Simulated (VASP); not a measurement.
Input of a VASP 6.6.1 run:

Contents of INCAR:

```
PREC = Accurate
ENCUT = 400
EDIFF = 1E-6
ISMEAR = 0
SIGMA = 0.05
LREAL = False
LASPH = True
NELM = 120
ALGO = Normal
ISIF = 2
LWAVE = False
LCHARG = True
LDIPOL = True
IDIPOL = 3
DIPOL = 0.5 0.5 0.386
GGA = PE
IVDW = 12
LELF = True
LVHAR = True
LVACPOTAV = True
NBANDS = 26
GGA_COMPAT = False
NELMDL = -8
```

The input KPOINTS:

```
regular mesh
0
Gamma
  6 6 1
```

File POSCAR:

```
CdTe
1.0
    4.6795476115      0.0000000000      0.0000000000
   -2.3397738057      4.0526071098      0.0000000000
    0.0000000000      0.0000000000     18.5598975116
Cd Te
2 2
Direct
    0.3333333333      0.6666666667      0.2710116666
    0.8888888889      0.4444444444      0.5285534312
    0.6666666667      0.3333333333      0.2424582354
    0.5555555556      0.7777777778      0.5000000000
```

Potentials or basis: VASP PAW PBE potentials, release 64 (Cd, Te).

The run is started by

```console
$ cat potpaw_PBE.64/Cd/POTCAR potpaw_PBE.64/Te/POTCAR > POTCAR
$ mpirun -np 1 vasp_std > vasp.out
```

Q: Predict the band gap on the k mesh.

A: 0.44 eV.

Q: What does it give for the largest force?

A: 0.135 eV/Å.

Forces in eV/Å, atoms in the order of the input:
```
Cd   0.014  0.008  0.134
Cd  -0.004 -0.002 -0.048
Te   0.007  0.004  0.028
Te  -0.017 -0.010 -0.114
```

Caveat: the cell differs from its parent crystal (layers slid over each other); semilocal functionals underestimate gaps, and a narrow one can read as zero; spin-orbit coupling is left out, which moves the levels of the heavy elements.

Time and hardware: the PBE+D3(BJ) single point behind this (4 atoms in its input) took 2.7 min on one MPI rank of Intel Xeon 8481C. The host was shared with other jobs, which can slow a run.
